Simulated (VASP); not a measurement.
# Mn (P6_3/mmc) in VASP: notebook, part 2 of 2

VASP 6.6.1. The steps go on from the part before.

## 3. Single point, PBEsol, collinear spin, ferromagnetic start

INCAR reads:

```
SYSTEM = Mn
PREC = Accurate
ENCUT = 520
EDIFF = 1E-7
ISMEAR = 0
SIGMA = 0.05
LREAL = .False.
LASPH = .True.
NELM = 150
ALGO = Normal
ISIF = 2
LWAVE = .False.
LCHARG = .True.
ISPIN = 2
MAGMOM = 4 4
LORBIT = 11
LMAXMIX = 4
GGA = PS
LELF = .True.
LVHAR = .True.
NBANDS = 24
```

KPOINTS reads:

```
regular mesh
0
Gamma
  13 13 7
  0 0 0
```

POSCAR reads:

```
Mn
1.0
    2.4836460000      0.0000000000      0.0000000000
   -1.2418230000      2.1509000000      0.0000000000
    0.0000000000      0.0000000000      4.0261950000
Mn
2
Direct
    0.6666666667      0.3333333333      0.7500000000
    0.3333333333      0.6666666667      0.2500000000
```

Potentials or basis: VASP PAW PBE potentials, release 64 (Mn_pv).

The run is started by

```bash
cat potpaw_PBE.64/Mn_pv/POTCAR > POTCAR
mpirun -np 1 vasp_std > vasp.out
```

OUTCAR:

```text
SYSTEM = Mn
   PREC = Accurate
   ENCUT = 520
   EDIFF = 1E-7
   ISMEAR = 0
   LREAL = .False.
   LASPH = .True.
   NELM = 150
   ISIF = 2
   ISPIN = 2
   LORBIT = 11
   GGA = PS

 ion  position               nearest neighbor table
   1  0.667  0.333  0.750-   2 2.47   2 2.47   2 2.47   2 2.47   2 2.47   2 2.47
   2  0.333  0.667  0.250-   1 2.47   1 2.47   1 2.47   1 2.47   1 2.47   1 2.47

  LATTYP: Found a hexagonal cell.
 ALAT       =     2.4836460000
 C/A-ratio  =     1.6210824731

  Lattice vectors:

 A1 = (   2.4836460000,   0.0000000000,   0.0000000000)
 A2 = (  -1.2418230000,   2.1509000000,   0.0000000000)
 A3 = (   0.0000000000,   0.0000000000,   4.0261950000)

Analysis of symmetry for initial positions (statically):
=====================================================================
 Subroutine PRICEL returns:
 Original cell was already a primitive cell.

 Routine SETGRP: Setting up the symmetry group for a
 hexagonal supercell.

 Subroutine GETGRP returns: Found 24 space group operations
 (whereof 12 operations were pure point group operations)
 out of a pool of 24 trial point group operations.

The static configuration has the point symmetry D_3d.
 The point group associated with its full space group is D_6h.

Analysis of symmetry for dynamics (positions and initial velocities):
=====================================================================
 Subroutine PRICEL returns:
 Original cell was already a primitive cell.

 Routine SETGRP: Setting up the symmetry group for a
 hexagonal supercell.

 Subroutine GETGRP returns: Found 24 space group operations
 (whereof 12 operations were pure point group operations)
 out of a pool of 24 trial point group operations.

The dynamic configuration has the point symmetry D_3d.
 The point group associated with its full space group is D_6h.

Analysis of structural, dynamic, and magnetic symmetry:
=====================================================================
 Subroutine PRICEL returns:
 Original cell was already a primitive cell.

 Routine SETGRP: Setting up the symmetry group for a
 hexagonal supercell.

[... 147 lines left out ...]
 Free energy of the ion-electron system (eV)
  ---------------------------------------------------
  ext. energy  EPLUGINS =         0.00000000
  ---------------------------------------------------
  free energy    TOTEN  =       -19.38751368 eV

  energy without entropy =      -19.38375961  energy(sigma->0) =      -19.38563665

 E-fermi :  10.1637     XC(G=0): -14.1831

 val. band max:       10.1606495312   @ k =   0.1538   0.0769   0.1429
 cond. band min:      10.1747411133   @ k =   0.1538   0.0769   0.0000
 fundamental gap:      0.0140915821
 Fermi energy:        10.1637002536

 spin component 1

 k-point     1 :       0.0000    0.0000    0.0000
  band No.  band energies     occupation
      1     -37.9348      1.00000
      2     -37.2635      1.00000
      3     -37.2635      1.00000
      4     -37.1590      1.00000
      5     -37.1590      1.00000
      6     -37.1559      1.00000
[... 637 lines left out ...]
     23      33.6272      0.00000
     24      34.0276      0.00000

 [... further k-points ...]

 spin component 2

 k-point     1 :       0.0000    0.0000    0.0000
  band No.  band energies     occupation
      1     -37.9346      1.00000
      2     -37.2632      1.00000
      3     -37.2632      1.00000
      4     -37.1587      1.00000
      5     -37.1587      1.00000
      6     -37.1557      1.00000
[... 637 lines left out ...]
     23      33.6273      0.00000
     24      34.0278      0.00000

 [... further k-points ...]
[... 5 lines left out ...]
  --------------------------------------------------------------------------------------
  -------------------------------------------------------------------------------------
  Total       -1.5506229     -1.5506222     -1.6708392      0.0000000      0.0000000      0.0000000
  in kB     -115.5079992   -115.5079423   -124.4630706      0.0000000      0.0000000      0.0000000
  external PRESSURE =    -118.4930040 kB  Pullay stress =       0.0000000 kB

 VOLUME and BASIS-vectors are now :
 -----------------------------------------------------------------------------
  energy-cutoff  :      520.00
  volume of cell :       21.51
      direct lattice vectors                 reciprocal lattice vectors
     2.483646000  0.000000000  0.000000000     0.402633870  0.232460830  0.000000000
    -1.241823000  2.150900000  0.000000000     0.000000000  0.464921661  0.000000000
     0.000000000  0.000000000  4.026195000     0.000000000  0.000000000  0.248373464

 POSITION                                       TOTAL-FORCE (eV/Angst)
 -----------------------------------------------------------------------------------
      1.24182      0.71697      3.01965        -0.000000      0.000000      0.000000
     -0.00000      1.43393      1.00655         0.000000     -0.000000      0.000000
 -----------------------------------------------------------------------------------
    total drift:                               -0.000000      0.000000     -0.000000

  FREE ENERGIE OF THE ION-ELECTRON SYSTEM (eV)
  ---------------------------------------------------
  free  energy   TOTEN  =       -19.3875136839 eV

  energy  without entropy=      -19.3837596096  energy(sigma->0) =      -19.38563665

 total charge

# of ion       s       p       d       tot
------------------------------------------
    1        0.429   6.403   5.157  11.990
    2        0.429   6.403   5.157  11.990
--------------------------------------------------
tot          0.858  12.807  10.315  23.979

 magnetization (x)

# of ion       s       p       d       tot
------------------------------------------
    1        0.000   0.000   0.000   0.000
    2        0.000   0.000   0.000   0.000
--------------------------------------------------
tot          0.000   0.000   0.000   0.000
```

Wall time 43 s (1 thread of AMD EPYC 9R45 (Zen 5), shared host); peak memory 0.15 GiB.

Results:

```yaml
Free_energy: -19.3875 eV
Pressure: -11.8 GPa
Band_gap_on_the_k_mesh: zero (filled and empty bands overlap)
Net_moment: 0.00 μB per cell
Valence_electrons_inside_the_program's_atomic_spheres: Mn 11.99
```

Caveat: the cell stands under tension; the moments typed at the start vanished in this run; the PAW data sets were made with another functional, which shifts forces and pressure a little.

## 4. Single point, PBEsol, collinear spin, ferromagnetic start

INCAR reads:

```
PREC = Accurate ; ENCUT = 520
EDIFF = 1E-6 ; ISMEAR = 0
SIGMA = 0.025 ; LREAL = False
LASPH = True ; NELM = 150
ALGO = Normal ; ISIF = 2
LWAVE = False ; LCHARG = False
ISPIN = 2 ; MAGMOM = 4 4
LORBIT = 11 ; LMAXMIX = 4
GGA = PS ; NBANDS = 24
```

KPOINTS reads:

```
Automatic mesh
0
Gamma
  13 13 7
```

POSCAR is that of step 3.

The run is started by

```bash
cat potpaw_PBE.64/Mn_pv/POTCAR > POTCAR
mpirun -np 1 vasp_std > vasp.out
```

Run time: 45 s. Hardware: 1 thread of AMD EPYC 9R45 (Zen 5), shared host; peak memory 0.15 GiB.

The run converged. Its results:

```yaml
Free_energy: -19.3859 eV
Pressure: -11.8 GPa
Band_gap_on_the_k_mesh: zero (filled and empty bands overlap)
Net_moment: -0.01 μB per cell
Valence_electrons_inside_the_program's_atomic_spheres: Mn 11.99
```

Stress tensor (GPa, compression positive):
```
-11.47   0.00   0.00
  0.00 -11.47   0.00
  0.00   0.00 -12.60
```

Levels at points of the mesh, in eV from the Fermi level:
Spin up:
```tsv
k point	band 10	band 11	band 12	band 13	band 14	band 15	band 16	band 17
(0.00, 0.00, 0.00)	-0.91	-0.91	-0.44	-0.44	0.09	0.09	0.74	1.64
```
Spin down:
```tsv
k point	band 9	band 10	band 11	band 12	band 13	band 14	band 15	band 16	band 17	band 18
(0.00, 0.00, 0.00)	-0.95	-0.91	-0.91	-0.45	-0.45	0.08	0.08	0.73	1.64	1.64
```

Caveat: the cell stands under tension; the moments typed at the start vanished in this run; the PAW data sets were made with another functional, which shifts forces and pressure a little.
